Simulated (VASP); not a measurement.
Zr6InO16 (a cell with a defect), 23 atoms in the cell. The cell holds a defect, 23 atoms: a = 7.358 Å, b = 7.358 Å, c = 7.358 Å, α = 121.05°, β = 121.05°, γ = 88.20°. 

| Item | Value |
| --- | --- |
| Program | VASP 6.6.1 |
| Task | single point |
| Functional | PBE |
| Potentials or basis | VASP PAW PBE potentials, release 64 (Zr_sv, In_d, O) |
| Cutoff | 520 eV |
| k mesh | 1 × 1 × 1, shifted |
| Occupations | fermi-dirac, width 0.01 eV |
| Spin | collinear spin |
| Fixed moment | 1 μB |
| Dipole correction | no |
| Charge | -4 |
| Further INCAR settings | ALGO = Normal; EDIFF = 1e-06; NBANDS = 112; NELECT = 185.0 |

Potentials or basis: VASP PAW PBE potentials, release 64 (Zr_sv, In_d, O).

The run is started by

```sh
$ cat potpaw_PBE.64/Zr_sv/POTCAR potpaw_PBE.64/In_d/POTCAR potpaw_PBE.64/O/POTCAR > POTCAR
$ mpirun -np 1 vasp_std > vasp.out
```

Hardware: 1 thread of Intel Xeon 8259CL, with other jobs on the host.

**Question.** How long does it take, and how much memory?

**Answer.** Wall time 3.7 min on 1 thread of Intel Xeon 8259CL, with other jobs on the host, peak memory 0.57 GiB. Counts: scf iterations 18, k points 1.
